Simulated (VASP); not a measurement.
Write the native input for VASP 6.6.1 that does the following.

```yaml
Task: single point
Functional: PBE
Potentials_or_basis: VASP PAW PBE potentials, release 64 (Al, C)
Cutoff: 520 eV
k_mesh: 9 × 9 × 1
Occupations: gaussian, width 0.1 eV
Spin: no spin polarisation
Dipole_correction: yes
Further_INCAR_settings: ALGO = Normal; EDIFF = 1e-06; NBANDS = 14; NELMDL = -8
```

The structure of Al3C lies in POSCAR:

```
Al3C
1.0
    2.8567582918      0.0000000000      0.0000000000
    0.0000000000      2.8567582918      0.0000000000
    0.0000000000      0.0000000000     19.6746954317
Al C
3 1
Direct
    0.5000000000      0.5000000000      0.2033068321
    0.0000000000      0.0000000000      0.3092728609
    0.5000000000      0.5000000000      0.4154928578
    0.6666666667      0.6666666667      0.5079394861
```

The input as run:

INCAR

```
SYSTEM = Al3C
PREC     = Accurate       ! precision mode
ENCUT    = 520            ! plane-wave cutoff, eV
EDIFF    = 1E-6           ! SCF threshold, eV
ISMEAR   = 0              ! smearing method
SIGMA    = 0.1            ! smearing width, eV
LREAL    = .FALSE.        ! projectors in reciprocal space
LASPH    = .TRUE.         ! aspherical terms in the spheres
NELM     = 120            ! most SCF steps
ALGO     = Normal         ! electronic algorithm
ISIF     = 2              ! what is computed and relaxed
LWAVE    = .FALSE.        ! write WAVECAR
LCHARG   = .TRUE.         ! write CHGCAR
LDIPOL   = .TRUE.       
IDIPOL   = 3            
DIPOL    = 0.5 0.5 0.359
GGA      = PE             ! functional
LELF     = .TRUE.         ! ELF
LVHAR    = .TRUE.       
LVACPOTAV= .TRUE.       
NBANDS   = 14             ! bands
GGA_COMPAT= .FALSE.      
NELMDL   = -8
```

KPOINTS

```
Automatic mesh
0
G
  9 9 1
  0 0 0
```

Potentials or basis: VASP PAW PBE potentials, release 64 (Al, C).

Run with:

```console
$ cat potpaw_PBE.64/Al/POTCAR potpaw_PBE.64/C/POTCAR > POTCAR
$ mpirun -np 1 vasp_std > vasp.out
```

Results of the run:

The largest force is 0.792 eV/Å and the band gap on the k mesh is zero (an odd number of electrons rules out a gap without spin polarisation).

It took 77 s on 1 thread of Intel Xeon 8481C, on a shared host, peak memory 0.28 GiB.
